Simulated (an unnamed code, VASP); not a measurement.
# One calculation of MoSeS, two programs

```
Mo Se S
1.0
     3.18140    0.00000    0.00000
    -1.59070    2.75518    0.00000
     0.00000    0.00000   26.41740
Mo Se S
1 1 1
Direct
  0.00000 0.00000 0.50324
  0.33333 0.66667 0.43927
  0.33333 0.66667 0.56073
```

Alike in both runs: task single point; functional LDA; k mesh 12 × 12 × 1; occupations gaussian, width 0.02 eV; no spin polarisation.

|  | VASP | unnamed code |
| --- | --- | --- |
| version | VASP 6.6.1 | unnamed code |
| potentials or method | VASP PAW LDA potentials, release 64 (Mo_sv, Se, S), cutoff 400 eV | plane-wave PAW, scalar-relativistic |
| valence electrons in the cell | 26 | 36 |

```tsv
	VASP	unnamed code	unnamed code less VASP
gap on the k mesh at the Fermi level (eV)	1.76	1.75	-0.004
rms of the force components (eV/Å)	0.035	0.001	-0.0347
```

The unnamed code warns that its potentials were made for another functional, while VASP's fit it. LDA's correlation is that of Perdew and Zunger in VASP and of Perdew and Wang (1992) in the unnamed code. Atom by atom the forces differ by 0.035 eV/Å (rms over components). VASP's potentials hold 26 valence electrons a cell and the unnamed code's 36, so a difference there can come from the potentials and not from the codes. The unnamed code's warnings: slab cell height set.

How long it took:

|  | VASP | unnamed code |
| --- | --- | --- |
| wall time | not given | 1.6 s |
| run on | 1 core | 8 threads |
| processor | Intel Xeon Platinum 8488C (Sapphire Rapids) | AMD EPYC 9R45 (Zen 5) |
| launch command | `mpirun -np 1 vasp_std > vasp.out` | `dft run input.yaml --threads 8 --pin off --max-ram 22528MiB --backend cpu --events-out ev --progress --plain --runs-dir out` |

Each run was timed once on a shared host, so it is rough. A run may also have computed things that aren't shown. The unnamed code was a development build.
